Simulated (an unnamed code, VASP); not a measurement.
# NaC12 in VASP and in the unnamed code

```
Na C
1.0
     4.29074    0.00000    0.00000
    -2.14537    3.71589    0.00000
     0.00000    0.00000    7.74347
Na C
1 12
Direct
  0.00000 0.00000 0.00000
  0.33339 0.00000 0.70921
  0.00000 0.33339 0.70921
  0.66661 0.66661 0.70921
  0.66661 0.00000 0.70921
  0.33339 0.33339 0.70921
  0.00000 0.66661 0.70921
  0.66661 0.00000 0.29079
  0.33339 0.33339 0.29079
  0.00000 0.66661 0.29079
  0.33339 0.00000 0.29079
  0.00000 0.33339 0.29079
  0.66661 0.66661 0.29079
```

Alike in both runs: task single point; functional PBE; dispersion D3(BJ); k mesh 6 × 6 × 2; occupations gaussian, width 0.1 eV; collinear spin.

|  | VASP | unnamed code |
| --- | --- | --- |
| version | VASP 6.6.1 | unnamed code |
| potentials or method | VASP PAW PBE potentials, release 64 (Na_pv, C) | scalar-relativistic, plane waves, PAW |
| plane-wave cutoff (eV) | 520 | 420 |
| valence electrons in the cell | 55 | 57 |

```csv
,VASP,unnamed code,unnamed code less VASP
gap on the k mesh at the Fermi level (eV),none,none,-
pressure (GPa),0.4,0.0,-0.38
"traceless stress, the component that is largest in VASP (GPa)",-0.41,-0.01,+0.399
net moment per atom (μB),0.00,0.00,0.000
```

A gap of «none» marks a metal or a gap that the smearing closes. VASP's potentials hold 55 valence electrons a cell and the unnamed code's 57, so a difference there can come from the potentials and not from the codes. The unnamed code's warnings: seeded moment not kept.

The k mesh is coarse, so the values compare programs but aren't converged.

Run times:

- unnamed code: 36 s of wall time on 1 thread of an Arm Neoverse N1, started by `dft run input.yaml --threads 1 --pin off --max-ram 2560MiB --backend cpu --events-out ev --progress --plain --runs-dir out`.

Each time is that of a single run on a host shared with other jobs, which can slow it. A time includes anything else that the run computed. The unnamed code was a development build. These times show the scale of the cost.
